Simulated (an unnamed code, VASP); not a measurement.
Two plane-wave programs on Ge

Contents of INCAR:

```
ALGO = Normal
EDIFF = 1E-6
ENCUT = 500
GGA = PS
GGA_COMPAT = False
ISIF = 2
ISMEAR = 0
LASPH = True
LCHARG = False
LREAL = False
LWAVE = False
NBANDS = 21
NELM = 120
PREC = Accurate
SIGMA = 0.01
```

KPOINTS

```
k-points
0
Gamma
  12 12 12
```

File POSCAR:

```
Ge
1.0
    0.0000000000      2.8209241041      2.8209241041
    2.8209241041      0.0000000000      2.8209241041
    2.8209241041      2.8209241041      0.0000000000
Ge
2
Direct
    0.0000000000      0.0000000000      0.0000000000
    0.2500000000      0.2500000000      0.2500000000
```

Input for the unnamed code:

```yaml
crystal:
  lattice:
    - [0.0, 2.8209241041, 2.8209241041]
    - [2.8209241041, 0.0, 2.8209241041]
    - [2.8209241041, 2.8209241041, 0.0]
  atoms:
    - { symbol: Ge, position: [0.0, 0.0, 0.0] }
    - { symbol: Ge, position: [0.25, 0.25, 0.25] }
basis:
  ecutwfc: 420
kpoints:
  mp_grid: { grid: [12, 12, 12] }
  band_path:
    path:
      - [[0.0, 0.0, 0.0], [0.5, 0.0, 0.5], [0.625, 0.25, 0.625]]
      - [[0.375, 0.375, 0.75], [0.0, 0.0, 0.0], [0.5, 0.5, 0.5], [0.5, 0.25, 0.75], [0.5, 0.0, 0.5]]
    npoints: 10
hamiltonian:
  xc: pbesol
  pseudopotentials: { kind: paw, paw: { folder: soft_1 } }
scf:
  occupations: { method: gaussian, width: 0.01 }
  n_extra_bands: 7
output:
  forces: true
  stress: true
  eigenvalues: true
```

Alike in both runs: task single point; functional PBEsol; k mesh 12 × 12 × 12; occupations gaussian, width 0.01 eV; no spin polarisation.

|  | VASP | unnamed code |
| --- | --- | --- |
| version | VASP 6.6.1 | unnamed code |
| potentials or method | VASP PAW PBE potentials, release 64 (Ge_d) | scalar-relativistic, plane waves, PAW |
| plane-wave cutoff (eV) | 500 | 420 |
| valence electrons in the cell | 28 | 28 |

|  | VASP | unnamed code | unnamed code less VASP |
| --- | --- | --- | --- |
| gap on the k mesh at the Fermi level (eV) | 0.07 | 0.06 | -0.010 |
| least direct gap on the mesh (eV) | 0.07 | 0.06 | -0.010 |
| pressure (GPa) | 0.7 | 1.2 | +0.49 |

VASP's potentials were made for PBE, not for PBEsol, and the unnamed code warns of the same on its side.

Time and hardware:

- unnamed code: 1.6 s of wall time on 2 threads of an Intel Xeon 6975P-C (Granite Rapids), started by `dft run input.yaml --threads 2 --pin off --max-ram 5120MiB --backend cpu --events-out ev --progress --plain --runs-dir out`.

Each run was timed once on a shared host, so it is rough. A time includes anything else that the run computed. The unnamed code was a development build. These times show the scale of the cost.
